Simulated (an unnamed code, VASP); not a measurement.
Mg3BeS in VASP and in the unnamed code

```
CELL_PARAMETERS angstrom
2.94751 1.70175 2.40663
-2.94751 1.70175 2.40663
0.00000 -3.40349 2.40663
ATOMIC_POSITIONS crystal
Mg 0.53000 0.88950 0.01750
Mg 0.01750 0.53000 0.88950
Mg 0.88950 0.01750 0.53000
Be 0.50000 0.50000 0.50000
S 0.03190 0.03190 0.03190
```

Change from the starting cell: species swapped into the Ag3SI type (R3, No. 146).

Alike in both runs: task relaxation of cell and atoms; functional PBE; k mesh 4 × 4 × 4; occupations gaussian, width 0.1 eV; no spin polarisation.

|  | VASP | unnamed code |
| --- | --- | --- |
| version | VASP 6.6.1 | unnamed code |
| potentials or method | VASP PAW PBE potentials, release 64 (Mg, Be, S), cutoff 600 eV | scalar-relativistic, plane waves, PAW |
| valence electrons in the cell | 14 | 38 |

The unnamed code gave:

* gap on the k mesh at the Fermi level, each at its own relaxed structure (eV): none
* relaxed volume (Å³/atom): 22.10
* relaxed cell length with the largest relative difference (Å): 4.864

Q: Estimate VASP's values.

A: gap on the k mesh at the Fermi level, each at its own relaxed structure (eV): none; relaxed volume (Å³/atom): 21.99; relaxed cell length with the largest relative difference (Å): 4.855.

A gap of «none» marks a metal or a gap that the smearing closes. VASP's potentials hold 14 valence electrons a cell and the unnamed code's 38, so a difference there can come from the potentials and not from the codes.

The k mesh is coarse, so the values compare programs but aren't converged. Noted on VASP's run: the volume moved by over 15 %.

How long it took:

|  | VASP | unnamed code |
| --- | --- | --- |
| wall time | not given | 72 s |
| run on | 1 core | 1 thread |
| processor | AMD EPYC 7R13 | Intel Xeon at 2.5 GHz (Skylake/Cascade Lake) |
| launch command | `mpirun -np 1 vasp_std > vasp.out` | `dft run input.yaml --threads 1 --pin off --max-ram 2560MiB --backend cpu --events-out ev --progress --plain --runs-dir out` |

Each run was timed once on a host shared with other jobs, which can slow it. The unnamed code's time covers its whole relaxation, of 14 steps. The unnamed code was a development build. These times show the scale of the cost.
